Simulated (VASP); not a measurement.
# GaP (Imm2) in VASP: notebook, part 3 of 3

VASP 6.6.1. The steps go on from the part before.

### Step 5. Single point, PBE (strain +0.0125 x Voigt [0, 0, 0, 0, 0, 1])

The input, INCAR:

```
SYSTEM = GaP
ALGO = Normal
EDIFF = 1E-7
ENCUT = 520
GGA = PE
ISIF = 2
ISMEAR = 0
LASPH = .True.
LCHARG = .False.
LREAL = .False.
LWAVE = .False.
NBANDS = 16
NELM = 60
PREC = Accurate
SIGMA = 0.05
```

The input, KPOINTS:

```
k-points
0
Gamma
  8 8 8
  0 0 0
```

The input, POSCAR:

```
GaP
1.0
    0.0170328125      2.7252500000      2.7252500000
    2.7252500000      0.0170328125      2.7252500000
    2.7422828125      2.7422828125      0.0000000000
Ga P
1 1
Direct
    0.0000000000      0.0000000000      0.0000000000
    0.7500000000      0.7500000000      0.7500000000
```

Potentials or basis: VASP PAW PBE potentials, release 64 (Ga_d, P).

Run with:

```sh
> cat potpaw_PBE.64/Ga_d/POTCAR potpaw_PBE.64/P/POTCAR > POTCAR
> mpirun -np 1 vasp_std > vasp.out
```

OUTCAR:

```text
SYSTEM = GaP
   EDIFF = 1E-7
   ENCUT = 520
   GGA = PE
   ISIF = 2
   ISMEAR = 0
   LASPH = .True.
   LREAL = .False.
   NELM = 60
   PREC = Accurate

 ion  position               nearest neighbor table
   1  0.000  0.000  0.000-   2 2.35   2 2.35   2 2.37   2 2.37
   2  0.750  0.750  0.750-   1 2.35   1 2.35   1 2.37   1 2.37

  LATTYP: Found a body centered orthorhombic cell.
 ALAT       =     3.8299974764
 B/A-ratio  =     1.0125786164
 C/A-ratio  =     1.4231079873

  Lattice vectors:

 A1 = (   2.7252500000,   0.0170328125,  -2.7252500000)
[... 626 lines left out ...]
      3      -9.8786      2.00000
      4      -9.8063      2.00000
      5      -9.7927      2.00000
      6      -7.1118      2.00000
[... 8 lines left out ...]
     15      14.6643      0.00000
     16      15.7700      0.00000

 [... further k-points ...]
[... 5 lines left out ...]
  --------------------------------------------------------------------------------------
  -------------------------------------------------------------------------------------
  Total        0.6317045      0.6317045      0.6297704     -0.2876069      0.0000000      0.0000000
  in kB       25.0030215     25.0030215     24.9264671    -11.3835539      0.0000000      0.0000000
  external PRESSURE =      24.9775034 kB  Pullay stress =       0.0000000 kB

 VOLUME and BASIS-vectors are now :
 -----------------------------------------------------------------------------
  energy-cutoff  :      520.00
  volume of cell :       40.48
      direct lattice vectors                 reciprocal lattice vectors
     0.017032813  2.725250000  2.725250000    -0.184623302  0.184623302  0.183469406
     2.725250000  0.017032813  2.725250000     0.184623302 -0.184623302  0.183469406
     2.742282813  2.742282813  0.000000000     0.182329845  0.182329845 -0.183469406

 POSITION                                       TOTAL-FORCE (eV/Angst)
 -----------------------------------------------------------------------------------
      0.00000      0.00000      0.00000         0.000000      0.000000     -0.097076
      4.11342      4.11342      4.08788        -0.000000     -0.000000      0.097076
 -----------------------------------------------------------------------------------
    total drift:                               -0.000002     -0.000002     -0.000006

  FREE ENERGIE OF THE ION-ELECTRON SYSTEM (eV)
  ---------------------------------------------------
  free  energy   TOTEN  =        -9.1143054419 eV

  energy  without entropy=       -9.1143054419  energy(sigma->0) =       -9.11430544
```

stdout:

```text
POSCAR found type information on POSCAR GaP
 POSCAR found :  2 types and       2 ions
 scaLAPACK will be used
 LDA part: xc-table for (Slater+PW92), standard interpolation
 POSCAR, INCAR and KPOINTS ok, starting setup
 FFT: planning ... GRIDC
 FFT: planning ... GRID_SOFT
 FFT: planning ... GRID
 WAVECAR not read
 entering main loop
```

It took 49 s on 1 thread of AMD EPYC 7R13 (Zen 3), shared host; peak memory 0.18 GiB.

What came out:

- Free energy: -9.1143 eV
- Pressure: 2.5 GPa
- Largest force: 0.097 eV/Å
- Band gap on the k mesh: 1.60 eV (least direct gap 1.80 eV)

Forces in eV/Å, atoms in the order of the input:
```
Ga   0.000  0.000 -0.097
P    0.000  0.000  0.097
```

Levels at points of the mesh, in eV from the valence-band top:
| k point | band 6 | band 7 | band 8 | band 9 | band 10 | band 11 | band 12 | band 13 |
| --- | --- | --- | --- | --- | --- | --- | --- | --- |
| (0.00, 0.00, 0.00) | -12.51 | -0.04 | -0.02 | 0.00 | 1.80 | 3.78 | 3.88 | 3.96 |
| (0.50, 0.00, 0.00) | -10.41 | -6.66 | -1.17 | -1.16 | 1.60 | 4.63 | 4.73 | 8.24 |
| (0.50, 0.50, 0.00) | -9.55 | -6.77 | -2.76 | -2.64 | 1.60 | 1.83 | 10.56 | 10.59 |
| (0.00, 0.00, 0.50) | -10.48 | -6.64 | -1.11 | -1.11 | 1.70 | 4.68 | 4.77 | 8.29 |
| (0.50, 0.00, 0.50) | -9.55 | -6.77 | -2.70 | -2.70 | 1.63 | 1.80 | 10.55 | 10.57 |

Caveat: the cell differs from its parent crystal (strain +0.0125 x Voigt [0, 0, 0, 0, 0, 1]). A k mesh can miss the band edges.

### Step 6. Single point, PBE (strain +0.0075 x Voigt [0, 0, 0, 0, 0, 1])

The input, INCAR:

```
  ALGO = Normal
  EDIFF = 1E-6
  ENCUT = 520
  GGA = PE
  ISIF = 2
  ISMEAR = 0
  LASPH = True
  LCHARG = False
  LREAL = False
  LWAVE = False
  NBANDS = 16
  NELM = 80
  PREC = Accurate
  SIGMA = 0.05
```

The input, KPOINTS:

```
k-points
0
Gamma
  8 8 8
```

The input, POSCAR:

```
GaP
1.0
    0.0102196875      2.7252500000      2.7252500000
    2.7252500000      0.0102196875      2.7252500000
    2.7354696875      2.7354696875      0.0000000000
Ga P
1 1
Direct
    0.0000000000      0.0000000000      0.0000000000
    0.7500000000      0.7500000000      0.7500000000
```

Potentials or basis: VASP PAW PBE potentials, release 64 (Ga_d, P).

Run with:

```sh
> cat potpaw_PBE.64/Ga_d/POTCAR potpaw_PBE.64/P/POTCAR > POTCAR
> mpirun -np 1 vasp_std > vasp.out
```

Wall time 43 s (1 thread of AMD EPYC 7R13 (Zen 3), shared host); peak memory 0.18 GiB.

Results (log left out):

- Free energy: -9.1155 eV
- Pressure: 2.4 GPa
- Largest force: 0.058 eV/Å
- Band gap on the k mesh: 1.63 eV (least direct gap 1.81 eV)

Forces in eV/Å, atoms in the order of the input:
```
Ga   0.000  0.000 -0.058
P    0.000  0.000  0.058
```

Stress tensor (GPa, compression positive):
```
 2.43 -0.68  0.00
-0.68  2.43  0.00
 0.00  0.00  2.43
```

Levels at points of the mesh, in eV from the valence-band top:
```csv
k point,band 7,band 8,band 9,band 10,band 11,band 12
"(0.00, 0.00, 0.00)",-0.02,-0.01,0.00,1.81,3.82,3.88
"(0.50, 0.00, 0.00)",-6.65,-1.15,-1.15,1.63,4.67,4.73
"(0.50, 0.50, 0.00)",-6.76,-2.73,-2.66,1.63,1.82,10.58
"(0.00, 0.00, 0.50)",-6.64,-1.11,-1.11,1.69,4.69,4.75
"(0.50, 0.00, 0.50)",-6.76,-2.69,-2.69,1.64,1.81,10.57
```

Caveat: the cell differs from its parent crystal (strain +0.0075 x Voigt [0, 0, 0, 0, 0, 1]). A k mesh can miss the band edges.

### Step 7. Single point, PBE (strain +0.0025 x Voigt [0, 0, 0, 0, 0, 1])

The input, INCAR:

```
ALGO     = Normal         # electronic algorithm
EDIFF    = 1E-6           # SCF threshold, eV
ENCUT    = 520            # plane-wave cutoff, eV
GGA      = PE             # functional
ISIF     = 2              # what is computed and relaxed
ISMEAR   = 0              # smearing method
LASPH    = T              # aspherical terms in the spheres
LCHARG   = F              # write CHGCAR
LREAL    = F              # projectors in reciprocal space
LWAVE    = F              # write WAVECAR
NBANDS   = 16             # bands
NELM     = 100            # most SCF steps
PREC     = Accurate       # precision mode
SIGMA    = 0.05           # smearing width, eV
```

KPOINTS is that of step 6.

The input, POSCAR:

```
GaP
1.0
    0.0034065625      2.7252500000      2.7252500000
    2.7252500000      0.0034065625      2.7252500000
    2.7286565625      2.7286565625      0.0000000000
Ga P
1 1
Direct
    0.0000000000      0.0000000000      0.0000000000
    0.7500000000      0.7500000000      0.7500000000
```

Run with:

```sh
> cat potpaw_PBE.64/Ga_d/POTCAR potpaw_PBE.64/P/POTCAR > POTCAR
> mpirun -np 1 vasp_std > vasp.out
```

Wall time 44 s (1 thread of AMD EPYC 7R13 (Zen 3), shared host); peak memory 0.18 GiB.

It converged, with:

- Free energy: -9.1160 eV
- Pressure: 2.4 GPa
- Largest force: 0.019 eV/Å
- Band gap on the k mesh: 1.64 eV (least direct gap 1.82 eV)

Forces on the atoms (eV/Å):
```
Ga   0.000  0.000 -0.019
P    0.000  0.000  0.019
```

Stress tensor (GPa, compression positive):
```
 2.42 -0.23  0.00
-0.23  2.42  0.00
 0.00  0.00  2.42
```

Levels at points of the mesh, in eV from the valence-band top:
| k point | band 5 | band 6 | band 7 | band 8 | band 9 | band 10 | band 11 | band 12 | band 13 | band 14 |
| --- | --- | --- | --- | --- | --- | --- | --- | --- | --- | --- |
| (0.00, 0.00, 0.00) | -14.46 | -12.50 | -0.01 | 0.00 | 0.00 | 1.82 | 3.87 | 3.89 | 3.90 | 8.80 |
| (0.50, 0.00, 0.00) | -14.45 | -10.42 | -6.64 | -1.13 | -1.13 | 1.66 | 4.70 | 4.72 | 8.28 | 10.89 |
| (0.50, 0.50, 0.00) | -14.43 | -9.53 | -6.76 | -2.70 | -2.67 | 1.65 | 1.82 | 10.59 | 10.60 | 11.19 |
| (0.00, 0.00, 0.50) | -14.45 | -10.44 | -6.63 | -1.12 | -1.12 | 1.68 | 4.71 | 4.73 | 8.29 | 10.88 |
| (0.50, 0.00, 0.50) | -14.43 | -9.53 | -6.76 | -2.69 | -2.69 | 1.65 | 1.82 | 10.59 | 10.59 | 11.19 |

Caveat: the cell differs from its parent crystal (strain +0.0025 x Voigt [0, 0, 0, 0, 0, 1]).

### Step 8. Overview

| cell | gap on the mesh (eV) | pressure (GPa) | largest force (eV/Å) |
| --- | --- | --- | --- |
| a = 3.854, b = 3.854, c = 3.835 Å, angles 60.2, 60.2, 60.3°, 2 atoms | 1.61 | 2.4 | 0.08 |
| a = 3.854, b = 3.854, c = 3.864 Å, angles 59.9, 59.9, 59.8°, 2 atoms | 1.63 | 2.4 | 0.04 |
| a = 3.854, b = 3.854, c = 3.888 Å, angles 59.7, 59.7, 59.4°, 2 atoms | 1.57 | 2.5 | 0.14 |
| a = 3.854, b = 3.854, c = 3.878 Å, angles 59.8, 59.8, 59.6°, 2 atoms | 1.60 | 2.5 | 0.10 |
| a = 3.854, b = 3.854, c = 3.869 Å, angles 59.9, 59.9, 59.8°, 2 atoms | 1.63 | 2.4 | 0.06 |
| a = 3.854, b = 3.854, c = 3.859 Å, angles 60.0°, 2 atoms | 1.64 | 2.4 | 0.02 |

Alike in all rows: task single point; level PBE; potentials or basis VASP PAW PBE potentials, release 64 (Ga_d, P); no spin polarisation; k mesh 8 × 8 × 8; cutoff (eV) 520; smearing gaussian 0.05 eV.

Total energies depend on the potentials used, so only differences within one code and one set of settings carry meaning.
